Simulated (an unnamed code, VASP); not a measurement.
# ZrS: VASP beside the unnamed code

Contents of POSCAR:

```
ZrS
1.0
    0.0000000000      2.5200000000      2.7300000000
    2.5200000000      0.0000000000      2.7300000000
    2.5200000000      2.5200000000      0.0000000000
Zr S
1 1
Direct
    0.0000000000      0.0000000000      0.0000000000
    0.5000000000      0.5000000000      0.5000000000
```

INCAR.step1

```
SYSTEM = ZrS
PREC = Accurate ; ENCUT = 550
ISMEAR = 0 ; SIGMA = 0.15
LREAL = .FALSE. ; LASPH = .TRUE.
NELM = 120 ; NBANDS = 16
GGA = PE ; ALGO = Normal
EDIFF = 1E-5 ; LWAVE = .TRUE.
LCHARG = .FALSE. ; GGA_COMPAT = .FALSE.
```

File INCAR.step2:

```
SYSTEM = ZrS
PREC = Accurate ; ENCUT = 550
EDIFF = 1E-6 ; ISMEAR = 0
SIGMA = 0.15 ; LREAL = .FALSE.
LASPH = .TRUE. ; NELM = 120
ALGO = Normal ; ISIF = 2
LWAVE = .FALSE. ; LCHARG = .FALSE.
METAGGA = R2SCAN ; LMIXTAU = .TRUE.
NBANDS = 16 ; ISTART = 1
GGA_COMPAT = .FALSE.
```

KPOINTS

```
regular mesh
0
G
  16 16 16
  0 0 0
```

Input for the unnamed code:

```yaml
crystal:
  lattice:
    - [0.0, 2.52, 2.73]
    - [2.52, 0.0, 2.73]
    - [2.52, 2.52, 0.0]
  atoms:
    - { symbol: Zr, position: [0.0, 0.0, 0.0] }
    - { symbol: S, position: [0.5, 0.5, 0.5] }
basis:
  ecutwfc: 500
kpoints:
  mp_grid: { grid: [16, 16, 16] }
hamiltonian:
  xc: r2scan
scf:
  occupations: { method: gaussian, width: 0.15 }
output:
  forces: true
  stress: true
  eigenvalues: true
```

Change from the starting cell: strain -0.040 along x and y, +0.040 along z, atoms carried along.

Alike in both runs: task single point; functional r2SCAN; k mesh 16 × 16 × 16; occupations gaussian, width 0.15 eV; no spin polarisation.

```csv
,VASP,unnamed code
version,VASP 6.6.1,unnamed code
potentials or method,"VASP PAW PBE potentials, release 64 (Zr_sv, S)","scalar-relativistic, plane waves, PAW"
plane-wave cutoff (eV),550,500
valence electrons in the cell,18,18
```

```tsv
	VASP	unnamed code	unnamed code less VASP
gap on the k mesh at the Fermi level (eV)	none	none	-
pressure (GPa)	6.6	6.6	0.00
traceless stress, the component that is largest in VASP (GPa)	-14.85	-14.83	+0.017
```

VASP's potentials were made for PBE, not for r2SCAN. A gap of «none» marks a metal or a gap that the smearing closes. The functional is the same, so the differences come from potentials, cutoffs and numerics.

Cost of the runs:

- unnamed code: 12 s of wall time on 1 thread of an Intel Xeon 6975P-C (Granite Rapids), started by `dft run input.yaml --threads 1 --pin off --max-ram 2560MiB --backend cpu --events-out ev --progress --plain --runs-dir out`.

Each time is that of a single run on a shared host, so it is rough. A time includes anything else that the run computed. The unnamed code was a development build.
